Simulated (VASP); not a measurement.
# Rh (I4/mmm) in VASP: further runs

Rh is run at these levels: PBEsol; tasks: single point.

Program: VASP 6.6.1. These are calculated values, not measurements. Logs are shortened: lines on timing, memory, paths and dates and some standing lists are left out, and cuts for length are marked.

## (1) The cell of the first run

The structure is tetragonal, space group I4/mmm (No. 139). The conventional cell has a = 2.756 Å, b = 2.756 Å, c = 3.613 Å, α = 90.00°, β = 90.00°, γ = 90.00°. Rh (site symmetry 4/mmm) has 14 Rh at 2.66 to 3.61 Å within 3.7 Å.

## (2) Single point, PBEsol (strain +0.025 along x and y, -0.050 along z)

File INCAR:

```
SYSTEM = Rh
PREC = Accurate
ENCUT = 520
EDIFF = 1E-7
ISMEAR = 0
SIGMA = 0.15
LREAL = .FALSE.
LASPH = .TRUE.
NELM = 100
ALGO = Fast
ISIF = 2
LWAVE = .FALSE.
LCHARG = .FALSE.
GGA = PS
NBANDS = 14
```

File KPOINTS:

```
Automatic mesh
0
G
  22 22 22
  0 0 0
```

File POSCAR:

```
Rh
1.0
    0.0000000000      1.9490887500      1.8064725000
    1.9490887500      0.0000000000      1.8064725000
    1.9490887500      1.9490887500      0.0000000000
Rh
1
Direct
    0.0000000000      0.0000000000      0.0000000000
```

Potentials or basis: VASP PAW PBE potentials, release 64 (Rh_pv).

Started as:

```
cat potpaw_PBE.64/Rh_pv/POTCAR > POTCAR
mpirun -np 1 vasp_std > vasp.out
```

OUTCAR:

```text
SYSTEM = Rh
   PREC = Accurate
   ENCUT = 520
   EDIFF = 1E-7
   ISMEAR = 0
   LREAL = .FALSE.
   LASPH = .TRUE.
   NELM = 100
   ISIF = 2
   GGA = PS

 ion  position               nearest neighbor table
   1  0.000  0.000  0.000-

  LATTYP: Found a body centered tetragonal cell.
 ALAT       =     2.7564277445
 C/A-ratio  =     1.3107345212

  Lattice vectors:

 A1 = (   0.0000000000,  -1.9490887500,  -1.8064725000)
 A2 = (   0.0000000000,   1.9490887500,  -1.8064725000)
 A3 = (   1.9490887500,   0.0000000000,   1.8064725000)

Analysis of symmetry for initial positions (statically):
=====================================================================
 Subroutine PRICEL returns:
 Original cell was already a primitive cell.

 Routine SETGRP: Setting up the symmetry group for a
 body centered tetragonal supercell.

 Subroutine GETGRP returns: Found 16 space group operations
 (whereof 16 operations were pure point group operations)
 out of a pool of 16 trial point group operations.

The static configuration has the point symmetry D_4h.

Analysis of symmetry for dynamics (positions and initial velocities):
=====================================================================
 Subroutine PRICEL returns:
 Original cell was already a primitive cell.

 Routine SETGRP: Setting up the symmetry group for a
 body centered tetragonal supercell.

 Subroutine GETGRP returns: Found 16 space group operations
 (whereof 16 operations were pure point group operations)
 out of a pool of 16 trial point group operations.

The dynamic configuration has the point symmetry D_4h.

 Subroutine INISYM returns: Found 16 space group operations
 (whereof 16 operations are pure point group operations),
 and found     1 'primitive' translations

----------------------------------------------------------------------------------------

                                     Primitive cell

  volume of cell :      13.7254

  direct lattice vectors                    reciprocal lattice vectors
     0.000000000  1.949088750  1.806472500    -0.256530135  0.256530135  0.276782514
     1.949088750  0.000000000  1.806472500     0.256530135 -0.256530135  0.276782514
     1.949088750  1.949088750  0.000000000     0.256530135  0.256530135 -0.276782514

  length of vectors
     2.657496914  2.657496914  2.756427745     0.456315659  0.456315659  0.456315659

  position of ions in fractional coordinates (direct lattice)
     0.000000000  0.000000000  0.000000000

  ion indices of the primitive-cell ions
   primitive index   ion index
                 1           1

----------------------------------------------------------------------------------------

 KPOINTS: Automatic mesh

Automatic generation of k-mesh.
 Grid dimensions read from file:
 generate k-points for:   22   22   22

 Generating k-lattice:

  Cartesian coordinates                     Fractional coordinates (reciprocal lattice)
    -0.011660461  0.011660461  0.012581023     0.045454545  0.000000000  0.000000000
     0.011660461 -0.011660461  0.012581023     0.000000000  0.045454545  0.000000000
     0.011660461  0.011660461 -0.012581023     0.000000000  0.000000000  0.045454545

  Length of vectors
     0.020741621  0.020741621  0.020741621

  Shift w.r.t. Gamma in fractional coordinates (k-lattice)
     0.000000000  0.000000000  0.000000000

 Subroutine IBZKPT returns following result:
 ===========================================

 Found    834 irreducible k-points:

 Following reciprocal coordinates:
            Coordinates               Weight
  0.000000  0.000000  0.000000      1.000000
  0.045455  0.000000  0.000000      8.000000
  0.090909  0.000000  0.000000      8.000000
  0.136364  0.000000  0.000000      8.000000
  0.181818  0.000000  0.000000      8.000000
  0.227273  0.000000  0.000000      8.000000
[... 16 lines left out ...]
  0.500000  0.045455  0.000000      8.000000
 -0.454545  0.045455  0.000000      8.000000
 [... further k-points ...]
   k-points           NKPTS =    834   k-points in BZ     NKDIM =    834   number of bands    NBANDS=     14
[... 41 lines left out ...]
  free energy    TOTEN  =        -8.10354581 eV

  energy without entropy =       -8.08845900  energy(sigma->0) =       -8.09600241

 E-fermi :  11.7715     XC(G=0): -14.2277

 val. band max:       11.7693359170   @ k =  -0.2727   0.1364   0.3182
 cond. band min:      11.7718114575   @ k =  -0.3636   0.0455   0.1818
 fundamental gap:      0.0024755405
 Fermi energy:        11.7715423332

 k-point     1 :       0.0000    0.0000    0.0000
  band No.  band energies     occupation
      1     -34.5560      2.00000
      2     -34.5560      2.00000
      3     -34.5117      2.00000
      4       3.7205      2.00000
      5       8.4616      2.00000
      6       8.4616      2.00000
      7       9.2309      2.00000
      8      10.2944      2.00000
      9      11.2328      2.00000
     10      27.8230      0.00000
     11      32.1665      0.00000
     12      32.4004      0.00000
     13      32.4004      0.00000
     14      34.8906      0.00000

 k-point     2 :       0.0455    0.0000    0.0000
  band No.  band energies     occupation
      1     -34.5669      2.00000
      2     -34.5589      2.00000
      3     -34.5177      2.00000
      4       3.8048      2.00000
      5       8.4544      2.00000
      6       8.4943      2.00000
      7       9.2315      2.00000
      8      10.2841      2.00000
      9      11.2068      2.00000
     10      27.9445      0.00000
     11      32.1485      0.00000
     12      32.1973      0.00000
     13      32.5220      0.00000
     14      34.6978      0.00000

 k-point     3 :       0.0909    0.0000    0.0000
  band No.  band energies     occupation
      1     -34.6061      2.00000
      2     -34.5674      2.00000
      3     -34.5278      2.00000
      4       4.0504      2.00000
      5       8.4221      2.00000
      6       8.5807      2.00000
      7       9.2501      2.00000
      8      10.2668      2.00000
      9      11.1377      2.00000
     10      28.2815      0.00000
     11      31.4225      0.00000
     12      32.1698      0.00000
     13      32.8798      0.00000
     14      34.6530      0.00000
[... 324 lines left out ...]
 k-point    23 :       0.5000    0.0455    0.0000
  band No.  band energies     occupation
      1     -35.2799      2.00000
      2     -34.7028      2.00000
      3     -34.6007      2.00000
      4       5.6691      2.00000
      5       8.2542      2.00000
      6       9.0078      2.00000
      7      11.3916      1.99966
      8      12.5916      0.00000
      9      13.2281      0.00000
     10      20.4484      0.00000
     11      27.2704      0.00000
     12      32.1690      0.00000
     13      32.2139      0.00000
     14      33.6359      0.00000

 k-point    24 :      -0.4545    0.0455    0.0000
  band No.  band energies     occupation
      1     -35.2723      2.00000
      2     -34.6989      2.00000
      3     -34.6031      2.00000
      4       5.6800      2.00000
      5       8.2587      2.00000
      6       9.0061      2.00000
      7      11.4115      1.99931
      8      12.4789      0.00000
      9      13.1047      0.00000
     10      20.6453      0.00000
     11      27.3145      0.00000
     12      32.1690      0.00000
     13      32.4943      0.00000
     14      33.4905      0.00000

 [... further k-points ...]
[... 5 lines left out ...]
  --------------------------------------------------------------------------------------
  -------------------------------------------------------------------------------------
  Total       -0.8145794     -0.8145794      0.6542858      0.0000000      0.0000000      0.0000000
  in kB      -95.0866262    -95.0866262     76.3754025      0.0000000      0.0000000      0.0000000
  external PRESSURE =     -37.9326166 kB  Pullay stress =       0.0000000 kB

 VOLUME and BASIS-vectors are now :
 -----------------------------------------------------------------------------
  energy-cutoff  :      520.00
  volume of cell :       13.73
      direct lattice vectors                 reciprocal lattice vectors
     0.000000000  1.949088750  1.806472500    -0.256530135  0.256530135  0.276782514
     1.949088750  0.000000000  1.806472500     0.256530135 -0.256530135  0.276782514
     1.949088750  1.949088750  0.000000000     0.256530135  0.256530135 -0.276782514

 POSITION                                       TOTAL-FORCE (eV/Angst)
 -----------------------------------------------------------------------------------
      0.00000      0.00000      0.00000         0.000000      0.000000      0.000000
 -----------------------------------------------------------------------------------
    total drift:                                0.000000     -0.000000      0.000000

  FREE ENERGIE OF THE ION-ELECTRON SYSTEM (eV)
  ---------------------------------------------------
  free  energy   TOTEN  =        -8.1035458086 eV

  energy  without entropy=       -8.0884590034  energy(sigma->0) =       -8.09600241
```

It took 3 min on 1 thread of Intel Xeon Platinum 8375C at 2.90GHz (Ice Lake), shared host; peak memory 0.25 GiB.

What came out:

```
Free energy            : -8.1035 eV
Pressure               : -3.8 GPa
Band gap on the k mesh : zero (an odd number of electrons rules out a gap without spin polarisation)
```

Stress tensor (GPa, compression positive):
```
-9.51  0.00  0.00
 0.00 -9.51  0.00
 0.00  0.00  7.64
```

Caveat: the cell differs from its parent crystal (strain +0.025 along x and y, -0.050 along z); the stress differs along the axes, from -10 to 8 GPa; the PAW data sets were made with another functional, which shifts forces and pressure a little.

## (3) Single point, PBEsol (strain +0.025 along x and y, -0.025 along z)

Changes to INCAR since step 2:

```diff
@@ -3,3 +3,3 @@
 ENCUT = 520
-EDIFF = 1E-7
+EDIFF = 1E-6
 ISMEAR = 0
@@ -8,3 +8,3 @@
 LASPH = .TRUE.
-NELM = 100
+NELM = 80
 ALGO = Fast
```

KPOINTS is that of step 2.

File POSCAR:

```
Rh
1.0
    0.0000000000      1.9490887500      1.8540112500
    1.9490887500      0.0000000000      1.8540112500
    1.9490887500      1.9490887500      0.0000000000
Rh
1
Direct
    0.0000000000      0.0000000000      0.0000000000
```

Potentials or basis: VASP PAW PBE potentials, release 64 (Rh_pv).

Started as:

```
cat potpaw_PBE.64/Rh_pv/POTCAR > POTCAR
mpirun -np 1 vasp_std > vasp.out
```

Run time: 3.1 min. Hardware: 1 thread of Intel Xeon Platinum 8375C at 2.90GHz (Ice Lake), shared host; peak memory 0.25 GiB.

Results (log left out):

```
Free energy            : -8.1081 eV
Pressure               : -10.9 GPa
Band gap on the k mesh : zero (an odd number of electrons rules out a gap without spin polarisation)
```

Stress tensor (GPa, compression positive):
```
-14.56   0.00   0.00
  0.00 -14.56   0.00
  0.00   0.00  -3.65
```

Levels at points of the mesh, in eV from the Fermi level:
```tsv
k point	band 5	band 6	band 7	band 8	band 9	band 10
(0.00, 0.00, 0.00)	-3.13	-3.13	-2.62	-1.26	-0.65	16.00
(0.50, 0.00, 0.00)	-3.31	-2.75	0.42	0.70	0.70	8.37
(0.50, 0.50, 0.00)	-5.78	0.52	0.98	0.98	3.88	12.50
(0.50, 0.00, 0.50)	-5.72	0.53	0.72	1.15	2.82	11.47
```

Caveat: the cell differs from its parent crystal (strain +0.025 along x and y, -0.025 along z); the stress differs along the axes, from -15 to -4 GPa; the PAW data sets were made with another functional, which shifts forces and pressure a little.

## (4) Single point, PBEsol (strain +0.050 along x and y, -0.050 along z)

File INCAR:

```
PREC = Accurate
ENCUT = 520
EDIFF = 1E-7
ISMEAR = 0
SIGMA = 0.15
LREAL = False
LASPH = True
NELM = 60
ALGO = Fast
ISIF = 2
LWAVE = False
LCHARG = True
GGA = PS
LELF = True
LVHAR = True
NBANDS = 14
```

File KPOINTS:

```
Automatic mesh
0
Gamma
  22 22 22
```

File POSCAR:

```
Rh
1.0
    0.0000000000      1.9966275000      1.8064725000
    1.9966275000      0.0000000000      1.8064725000
    1.9966275000      1.9966275000      0.0000000000
Rh
1
Direct
    0.0000000000      0.0000000000      0.0000000000
```

Started as:

```
cat potpaw_PBE.64/Rh_pv/POTCAR > POTCAR
mpirun -np 1 vasp_std > vasp.out
```

Run time: 3.7 min. Hardware: 1 thread of Intel Xeon Platinum 8375C at 2.90GHz (Ice Lake), shared host; peak memory 0.27 GiB.

It converged, with:

```yaml
Free_energy: -8.0378 eV
Pressure: -14.9 GPa
Band_gap_on_the_k_mesh: zero (an odd number of electrons rules out a gap without spin polarisation)
```

Stress tensor (GPa, compression positive):
```
-21.15   0.00   0.00
  0.00 -21.15   0.00
  0.00   0.00  -2.38
```

Levels at points of the mesh, in eV from the Fermi level:
| k point | band 3 | band 4 | band 5 | band 6 | band 7 | band 8 | band 9 | band 10 | band 11 | band 12 |
| --- | --- | --- | --- | --- | --- | --- | --- | --- | --- | --- |
| (0.00, 0.00, 0.00) | -46.18 | -7.69 | -3.11 | -3.11 | -2.18 | -1.51 | -0.39 | 16.16 | 20.22 | 20.22 |
| (0.50, 0.00, 0.00) | -46.24 | -5.76 | -3.43 | -2.33 | 0.28 | 0.76 | 0.83 | 8.21 | 15.29 | 19.95 |
| (0.50, 0.50, 0.00) | -46.54 | -5.88 | -5.61 | 0.53 | 0.98 | 0.98 | 4.62 | 11.80 | 11.80 | 13.56 |
| (0.50, 0.00, 0.50) | -46.37 | -5.88 | -5.43 | 0.46 | 0.50 | 1.26 | 2.49 | 10.78 | 13.18 | 14.19 |

Caveat: the cell differs from its parent crystal (strain +0.050 along x and y, -0.050 along z); the stress differs along the axes, from -21 to -2 GPa; the PAW data sets were made with another functional, which shifts forces and pressure a little.

## (5) Single point, PBEsol (strain +0.050 along x and y, -0.025 along z)

File INCAR:

```
SYSTEM = Rh
  PREC = Accurate
  ENCUT = 520
  EDIFF = 1E-7
  ISMEAR = 0
  SIGMA = 0.15
  LREAL = .False.
  LASPH = .True.
  NELM = 100
  ALGO = Fast
  ISIF = 2
  LWAVE = .False.
  LCHARG = .True.
  GGA = PS
  LELF = .True.
  LVHAR = .True.
  NBANDS = 14
```

File KPOINTS:

```
Automatic mesh
0
Gamma
  22 22 22
  0 0 0
```

File POSCAR:

```
Rh
1.0
    0.0000000000      1.9966275000      1.8540112500
    1.9966275000      0.0000000000      1.8540112500
    1.9966275000      1.9966275000      0.0000000000
Rh
1
Direct
    0.0000000000      0.0000000000      0.0000000000
```

Started as:

```
cat potpaw_PBE.64/Rh_pv/POTCAR > POTCAR
mpirun -np 1 vasp_std > vasp.out
```

It took 3 min on 1 thread of Intel Xeon Platinum 8375C at 2.90GHz (Ice Lake), shared host; peak memory 0.26 GiB.

The run converged. Its results:

```
Free energy            : -8.0215 eV
Pressure               : -20.5 GPa
Band gap on the k mesh : zero (an odd number of electrons rules out a gap without spin polarisation)
```

Stress tensor (GPa, compression positive):
```
-25.02   0.00   0.00
  0.00 -25.02   0.00
  0.00   0.00 -11.47
```

Levels at points of the mesh, in eV from the Fermi level:
| k point | band 4 | band 5 | band 6 | band 7 | band 8 | band 9 | band 10 | band 11 |
| --- | --- | --- | --- | --- | --- | --- | --- | --- |
| (0.00, 0.00, 0.00) | -7.51 | -2.95 | -2.95 | -2.27 | -1.31 | -0.49 | 16.07 | 20.34 |
| (0.50, 0.00, 0.00) | -5.57 | -3.18 | -2.40 | 0.33 | 0.71 | 0.77 | 7.93 | 15.34 |
| (0.50, 0.50, 0.00) | -5.67 | -5.38 | 0.48 | 0.92 | 0.92 | 4.17 | 11.95 | 11.95 |
| (0.50, 0.00, 0.50) | -5.67 | -5.28 | 0.47 | 0.57 | 1.13 | 2.64 | 10.70 | 12.99 |

Caveat: the cell differs from its parent crystal (strain +0.050 along x and y, -0.025 along z); the stress differs along the axes, from -25 to -11 GPa; the PAW data sets were made with another functional, which shifts forces and pressure a little.

## (6) Single point, PBEsol (strain +0.050 along x and y, +0.000 along z)

File INCAR:

```
SYSTEM = Rh
PREC     = Accurate       ! precision mode
ENCUT    = 520            ! plane-wave cutoff, eV
EDIFF    = 1E-7           ! SCF threshold, eV
ISMEAR   = 0              ! smearing method
SIGMA    = 0.15           ! smearing width, eV
LREAL    = .False.        ! projectors in reciprocal space
LASPH    = .True.         ! aspherical terms in the spheres
NELM     = 80             ! most SCF steps
ALGO     = Fast           ! electronic algorithm
ISIF     = 2              ! what is computed and relaxed
LWAVE    = .False.        ! write WAVECAR
LCHARG   = .False.        ! write CHGCAR
GGA      = PS             ! functional
NBANDS   = 14             ! bands
```

KPOINTS is that of step 5.

File POSCAR:

```
Rh
1.0
    0.0000000000      1.9966275000      1.9015500000
    1.9966275000      0.0000000000      1.9015500000
    1.9966275000      1.9966275000      0.0000000000
Rh
1
Direct
    0.0000000000      0.0000000000      0.0000000000
```

Potentials or basis: VASP PAW PBE potentials, release 64 (Rh_pv).

Started as:

```
cat potpaw_PBE.64/Rh_pv/POTCAR > POTCAR
mpirun -np 1 vasp_std > vasp.out
```

It took 2.5 min on 1 thread of Intel Xeon Platinum 8375C at 2.90GHz (Ice Lake), shared host; peak memory 0.28 GiB.

It converged, with:

* Free energy: -7.9852 eV
* Pressure: -25.0 GPa
* Band gap on the k mesh: zero (an odd number of electrons rules out a gap without spin polarisation)

Stress tensor (GPa, compression positive):
```
-27.90   0.00   0.00
  0.00 -27.90   0.00
  0.00   0.00 -19.31
```

Levels at points of the mesh, in eV from the Fermi level:
```tsv
k point	band 5	band 6	band 7	band 8	band 9	band 10
(0.00, 0.00, 0.00)	-2.79	-2.79	-2.34	-1.12	-0.59	16.01
(0.50, 0.00, 0.00)	-2.94	-2.45	0.37	0.61	0.79	7.67
(0.50, 0.50, 0.00)	-5.16	0.46	0.86	0.86	3.76	11.93
(0.50, 0.00, 0.50)	-5.11	0.46	0.63	1.00	2.78	10.62
```

Caveat: the cell differs from its parent crystal (strain +0.050 along x and y, +0.000 along z); the stress differs along the axes, from -28 to -19 GPa; the PAW data sets were made with another functional, which shifts forces and pressure a little.

## (7) Summary

```tsv
cell	further INCAR settings	gap on the mesh (eV)	pressure (GPa)
a = 2.657, b = 2.657, c = 2.756 Å, angles 58.8, 58.8, 62.5°, 1 atom	ALGO = Fast; EDIFF = 1e-07; NBANDS = 14	none	-3.8
a = 2.690, b = 2.690, c = 2.756 Å, angles 59.2, 59.2, 61.6°, 1 atom	ALGO = Fast; EDIFF = 1e-06; NBANDS = 14	none	-10.9
a = 2.693, b = 2.693, c = 2.824 Å, angles 58.4, 58.4, 63.2°, 1 atom	ALGO = Fast; EDIFF = 1e-07; NBANDS = 14	none	-14.9
a = 2.725, b = 2.725, c = 2.824 Å, angles 58.8, 58.8, 62.4°, 1 atom	ALGO = Fast; EDIFF = 1e-07; NBANDS = 14	none	-20.5
a = 2.757, b = 2.757, c = 2.824 Å, angles 59.2, 59.2, 61.6°, 1 atom	ALGO = Fast; EDIFF = 1e-07; NBANDS = 14	none	-25.0
```

Alike in all rows: task single point; level PBEsol; potentials or basis VASP PAW PBE potentials, release 64 (Rh_pv); no spin polarisation; k mesh 22 × 22 × 22; cutoff (eV) 520; smearing gaussian 0.15 eV.

Caveats: the PAW data sets were made with another functional, which shifts forces and pressure a little; the stress differs along the axes, from -10 to 8 GPa (at least some runs); the stress differs along the axes, from -15 to -4 GPa (at least some runs); the stress differs along the axes, from -21 to -2 GPa (at least some runs); the stress differs along the axes, from -25 to -11 GPa (at least some runs); the stress differs along the axes, from -28 to -19 GPa (at least some runs).

Total energies depend on the potentials used, so only differences within one code and one set of settings carry meaning.
